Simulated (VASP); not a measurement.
# GaP (F-43m) in VASP: relaxation of cell and atoms with LDA

Aim: the relaxation of cell and atoms of GaP with LDA.

Program: VASP 6.6.1. These are calculated values, not measurements. Logs are shortened: lines on timing, memory, paths and dates and some standing lists are left out, and cuts for length are marked.

**1. The cell of the first run**

Symmetry: F-43m, No. 216, cubic system. The conventional cell has a = 5.440 Å, b = 5.440 Å, c = 5.440 Å, α = 90.00°, β = 90.00°, γ = 90.00°. Within 3.1 Å of Ga (site symmetry -43m) lie 4 P at 2.36 Å. Within 3.1 Å of P (site symmetry -43m) lie 4 Ga at 2.36 Å.

**2. Relaxation of cell and atoms, LDA**

Input file INCAR:

```
ALGO     = Normal         # electronic algorithm
EDIFF    = 1E-7           # SCF threshold, eV
EDIFFG   = -0.002         # ionic threshold
ENCUT    = 500            # plane-wave cutoff, eV
GGA      = CA             # functional
GGA_COMPAT= False        
IBRION   = 2              # ionic algorithm
ISIF     = 3              # what is computed and relaxed
ISMEAR   = 0              # smearing method
LASPH    = True           # aspherical terms in the spheres
LCHARG   = False          # write CHGCAR
LREAL    = False          # projectors in reciprocal space
LWAVE    = False          # write WAVECAR
NELM     = 120            # most SCF steps
NELMIN   = 4            
NSW      = 100            # ionic steps
PREC     = Accurate       # precision mode
SIGMA    = 0.02           # smearing width, eV
```

Input file KPOINTS:

```
k-points
0
Gamma
  10 10 10
```

Input file POSCAR:

```
GaP
1.0
    0.0000000000      2.7200000000      2.7200000000
    2.7200000000      0.0000000000      2.7200000000
    2.7200000000      2.7200000000      0.0000000000
Ga P
1 1
Direct
    0.0000000000      0.0000000000      0.0000000000
    0.2500000000      0.2500000000      0.2500000000
```

Potentials or basis: VASP PAW LDA potentials, release 64 (Ga_d, P).

Started as:

```console
$ cat potpaw_LDA.64/Ga_d/POTCAR potpaw_LDA.64/P/POTCAR > POTCAR
$ mpirun -np 1 vasp_std > vasp.out
```

OUTCAR:

```text
EDIFF = 1E-7
   EDIFFG = -0.002
   ENCUT = 500
   GGA = CA
   IBRION = 2
   ISIF = 3
   ISMEAR = 0
   LASPH = True
   LREAL = False
   NELM = 120
   NELMIN = 4
   NSW = 100
   PREC = Accurate

 ion  position               nearest neighbor table
   1  0.000  0.000  0.000-   2 2.36   2 2.36   2 2.36   2 2.36
   2  0.250  0.250  0.250-   1 2.36   1 2.36   1 2.36   1 2.36

  LATTYP: Found a face centered cubic cell.
 ALAT       =     5.4400000000

  Lattice vectors:

 A1 = (   0.0000000000,   2.7200000000,   2.7200000000)
 A2 = (   2.7200000000,   0.0000000000,   2.7200000000)
 A3 = (   2.7200000000,   2.7200000000,   0.0000000000)

Analysis of symmetry for initial positions (statically):
=====================================================================
 Subroutine PRICEL returns:
 Original cell was already a primitive cell.

 Routine SETGRP: Setting up the symmetry group for a
 face centered cubic supercell.

 Subroutine GETGRP returns: Found 24 space group operations
 (whereof 24 operations were pure point group operations)
 out of a pool of 48 trial point group operations.

The static configuration has the point symmetry T_d .

Analysis of symmetry for dynamics (positions and initial velocities):
=====================================================================
 Subroutine PRICEL returns:
 Original cell was already a primitive cell.

 Routine SETGRP: Setting up the symmetry group for a
 face centered cubic supercell.

 Subroutine GETGRP returns: Found 24 space group operations
 (whereof 24 operations were pure point group operations)
 out of a pool of 48 trial point group operations.

The dynamic configuration has the point symmetry T_d .

 Subroutine INISYM returns: Found 24 space group operations
 (whereof 24 operations are pure point group operations),
 and found     1 'primitive' translations

----------------------------------------------------------------------------------------

                                     Primitive cell

  volume of cell :      40.2473

  direct lattice vectors                    reciprocal lattice vectors
     0.000000000  2.720000000  2.720000000    -0.183823529  0.183823529  0.183823529
     2.720000000  0.000000000  2.720000000     0.183823529 -0.183823529  0.183823529
     2.720000000  2.720000000  0.000000000     0.183823529  0.183823529 -0.183823529

  length of vectors
     3.846660890  3.846660890  3.846660890     0.318391693  0.318391693  0.318391693

  position of ions in fractional coordinates (direct lattice)
     0.000000000  0.000000000  0.000000000
     0.250000000  0.250000000  0.250000000

  ion indices of the primitive-cell ions
   primitive index   ion index
                 1           1
                 2           2

----------------------------------------------------------------------------------------

 KPOINTS: k-points

Automatic generation of k-mesh.
 Grid dimensions read from file:
 generate k-points for:   10   10   10

 Generating k-lattice:

  Cartesian coordinates                     Fractional coordinates (reciprocal lattice)
    -0.018382353  0.018382353  0.018382353     0.100000000  0.000000000  0.000000000
     0.018382353 -0.018382353  0.018382353     0.000000000  0.100000000  0.000000000
     0.018382353  0.018382353 -0.018382353     0.000000000  0.000000000  0.100000000

  Length of vectors
     0.031839169  0.031839169  0.031839169

  Shift w.r.t. Gamma in fractional coordinates (k-lattice)
     0.000000000  0.000000000  0.000000000

 Subroutine IBZKPT returns following result:
 ===========================================

 Found     47 irreducible k-points:

 Following reciprocal coordinates:
            Coordinates               Weight
  0.000000  0.000000  0.000000      1.000000
  0.100000  0.000000  0.000000      8.000000
  0.200000  0.000000  0.000000      8.000000
  0.300000  0.000000  0.000000      8.000000
  0.400000  0.000000  0.000000      8.000000
  0.500000  0.000000  0.000000      4.000000
[... 16 lines left out ...]
  0.300000  0.300000  0.000000      6.000000
  0.400000  0.300000  0.000000     24.000000
 [... further k-points ...]
   k-points           NKPTS =     47   k-points in BZ     NKDIM =     47   number of bands    NBANDS=     13
   number of dos      NEDOS =    301   number of ions     NIONS =      2
   total plane-waves  NPLWV =  21952
   dimension x,y,z NGX =    28 NGY =   28 NGZ =   28
   dimension x,y,z NGXF=    56 NGYF=   56 NGZF=   56
   ions per type =               1   1
   NGX,Y,Z   is equivalent  to a cutoff of  12.10, 12.10, 12.10 a.u.
   NGXF,Y,Z  is equivalent  to a cutoff of  24.20, 24.20, 24.20 a.u.
 SYSTEM =  unknown system
   PREC   = accura    normal or accurate (medium, high low for compatibility)
   ISTART =      0    job   : 0-new  1-cont  2-samecut
   ICHARG =      2    charge: 1-file 2-atom 10-const
   ISPIN  =      1    spin polarized calculation?
   LNONCOLLINEAR =      F non collinear calculations
   LSORBIT =      F    spin-orbit coupling
   LASPH  =      T    aspherical Exc in radial PAW
   ENCUT  =  500.0 eV  36.75 Ry    6.06 a.u.   7.01  7.01  7.01*2*pi/ulx,y,z
   NELM   =    120;   NELMIN=  4; NELMDL= -5     # of ELM steps
   EDIFF  = 0.1E-06   stopping-criterion for ELM
   LREAL  =      F    real-space projection
   EDIFFG = -.2E-02   stopping-criterion for IOM
   NSW    =    100    number of steps for IOM
   IBRION =      2    ionic relax: 0-MD 1-quasi-New 2-CG
   NFREE  =      1    steps in history (QN), initial steepest desc. (CG)
   ISIF   =      3    stress and relaxation
   ISYM   =      2    0-nonsym 1-usesym 2-fastsym
   POTIM  = 0.5000    time-step for ionic-motion
   TEBEG  =    0.0;   TEEND  =   0.0 temperature during run
   PSTRESS=    0.0 pullay stress
   NELECT =      18.0000    total number of electrons
   NUPDOWN=      -1.0000    fix difference up-down
   EMIN   =  10.00;   EMAX   =-10.00  energy-range for DOS
   EFERMI =   0.00;   METHOD = LEGACY
   ISMEAR =     0;   SIGMA  =   0.02  broadening in eV -4-tet -1-fermi 0-gaus
   EFERMI_NEDOS =   21; number of points for ismear=-14 and -15
   IALGO  =     38    algorithm
   IMIX   =      4    mixing-type and parameters
     AMIX     =   0.40;   BMIX     =  1.00
     AMIX_MAG =   1.60;   BMIX_MAG =  1.00
  volume/ion in A,a.u.               =      20.12       135.80
  Fermi-wavevector in a.u.,A,eV,Ry     =   1.251949  2.365841 21.325462  1.567377
  Thomas-Fermi vector in A             =   2.385873
   LORBIT       =      0    0 simple, 1 ext, 2 COOP (PROOUT), +10 PAW based schemes
   GGA     = CA    functional components
   LHFCALC =     F    Hartree Fock is set to
   AEXX    =    0.0000 exact exchange contribution
   IVDW    =     0    specifies the selected vdW correction
   LEPSILON=     F    determine dielectric tensor
   LRPA    =     F    only Hartree local field effects (RPA)
 conjugate gradient relaxation of ions
 non-spin polarized calculation
 Gauss-broadening in eV      SIGMA  =   0.02
  energy-cutoff  :      500.00
  volume of cell :       40.25
 maximum number of plane-waves:      1034
   NGX = 13   NGY = 13   NGZ = 13

--------------------------------------- Ionic step        1  -------------------------------------------

 number of electron      18.0000015 magnetization

 Free energy of the ion-electron system (eV)
  ---------------------------------------------------
  ext. energy  EPLUGINS =         0.00000000
  ---------------------------------------------------
  free energy    TOTEN  =       -10.44600781 eV

  energy without entropy =      -10.44600781  energy(sigma->0) =      -10.44600781

------------------------ aborting loop because EDIFF is reached ----------------------------------------

  FORCE on cell =-STRESS in cart. coord.  units (eV):
  Direction    XX          YY          ZZ          XY          YZ          ZX
  --------------------------------------------------------------------------------------
  -------------------------------------------------------------------------------------
  Total       -0.5483137     -0.5483137     -0.5483137      0.0000000      0.0000000      0.0000000
  in kB      -21.8274467    -21.8274467    -21.8274467      0.0000000      0.0000000      0.0000000
  external PRESSURE =     -21.8274467 kB  Pullay stress =       0.0000000 kB
[... 165 lines left out ...]
  energy  without entropy=      -10.4531571753  energy(sigma->0) =      -10.45315718

--------------------------------------- Ionic step        6  -------------------------------------------

 number of electron      17.9999999 magnetization

 Free energy of the ion-electron system (eV)
  ---------------------------------------------------
  ext. energy  EPLUGINS =         0.00000000
  ---------------------------------------------------
  free energy    TOTEN  =       -10.45315813 eV

  energy without entropy =      -10.45315813  energy(sigma->0) =      -10.45315813

 E-fermi :   4.9924     XC(G=0): -10.3056

 val. band max:        4.8343010220   @ k =   0.0000   0.0000   0.0000
 cond. band min:       6.2372016995   @ k =   0.4000   0.4000   0.0000
 fundamental gap:      1.4029006776
 Fermi energy:         4.9923985029

 k-point     1 :       0.0000    0.0000    0.0000
  band No.  band energies     occupation
      1      -9.9278      2.00000
      2      -9.9278      2.00000
      3      -9.9278      2.00000
      4      -9.8198      2.00000
      5      -9.8198      2.00000
      6      -7.9164      2.00000
      7       4.8343      2.00000
      8       4.8343      2.00000
      9       4.8343      2.00000
     10       6.7341      0.00000
     11       8.6190      0.00000
     12       8.6190      0.00000
     13       8.6190      0.00000
[... 353 lines left out ...]
 k-point    24 :       0.4000    0.3000    0.0000
  band No.  band energies     occupation
      1     -10.0286      2.00000
      2      -9.8758      2.00000
      3      -9.8733      2.00000
      4      -9.8476      2.00000
      5      -9.8018      2.00000
      6      -5.8416      2.00000
      7      -0.6873      2.00000
      8       2.0961      2.00000
      9       2.4686      2.00000
     10       6.6987      0.00000
     11       7.8273      0.00000
     12      12.4635      0.00000
     13      12.9514      0.00000

 [... further k-points ...]

------------------------ aborting loop because EDIFF is reached ----------------------------------------

  FORCE on cell =-STRESS in cart. coord.  units (eV):
  Direction    XX          YY          ZZ          XY          YZ          ZX
  --------------------------------------------------------------------------------------
  -------------------------------------------------------------------------------------
  Total        0.0033743      0.0033743      0.0033743      0.0000000      0.0000000     -0.0000000
  in kB        0.1378271      0.1378271      0.1378271      0.0000000      0.0000000     -0.0000000
  external PRESSURE =       0.1378271 kB  Pullay stress =       0.0000000 kB
[... 17 lines left out ...]
  FREE ENERGIE OF THE ION-ELECTRON SYSTEM (eV)
  ---------------------------------------------------
  free  energy   TOTEN  =       -10.4531581292 eV

  energy  without entropy=      -10.4531581292  energy(sigma->0) =      -10.45315813

 reached required accuracy - stopping structural energy minimisation
```

Wall time 93 s (1 thread of Intel Xeon 8481C, shared host); peak memory 0.15 GiB.

Results:

| Property | Result |
| --- | --- |
| Free energy | -10.4532 eV |
| Relaxed volume | 19.61 Å³/atom |
| Relaxed cell | a = 3.814 Å, b = 3.814 Å, c = 3.814 Å, α = 60.00°, β = 60.00°, γ = 60.00° |
| Space group after relaxing (to 0.1 Å) | F-43m (No. 216) |
| Energy gained by relaxing | 3.6 meV/atom |
| Ionic steps | 6 |
| Pressure after relaxing | 0.0 GPa |
| Band gap on the k mesh | 1.40 eV (least direct gap 1.90 eV) |

Step by step:
```tsv
step	energy change (eV)	largest force (eV/Å)	pressure (GPa)	volume (Å³)
1	0.0000	0.0000	-2.18	40.25
2	-0.0049	0.0000	1.31	38.67
3	-0.0072	0.0000	-0.05	39.22
4	-0.0071	0.0000	0.05	39.20
5	-0.0071	0.0000	-0.03	39.24
6	-0.0072	0.0000	0.01	39.22
```

Final structure:
```xyz
2
Lattice="0.0000 2.6968 2.6968 2.6968 0.0000 2.6968 2.6968 2.6968 0.0000" Properties=species:S:1:pos:R:3 pbc="T T T"
Ga    0.0000    2.6968    2.6968
P     1.3484    1.3484    1.3484
```

Levels at points of the mesh, in eV from the valence-band top:
| k point | band 5 | band 6 | band 7 | band 8 | band 9 | band 10 | band 11 | band 12 | band 13 |
| --- | --- | --- | --- | --- | --- | --- | --- | --- | --- |
| (0.00, 0.00, 0.00) | -14.65 | -12.75 | 0.00 | 0.00 | 0.00 | 1.90 | 3.78 | 3.78 | 3.78 |
| (0.50, 0.00, 0.00) | -14.65 | -10.56 | -6.89 | -1.18 | -1.18 | 1.61 | 4.62 | 4.62 | 8.11 |
| (0.50, 0.50, 0.00) | -14.63 | -9.60 | -6.99 | -2.82 | -2.82 | 1.43 | 1.65 | 10.69 | 10.69 |

A k mesh can miss the band edges.
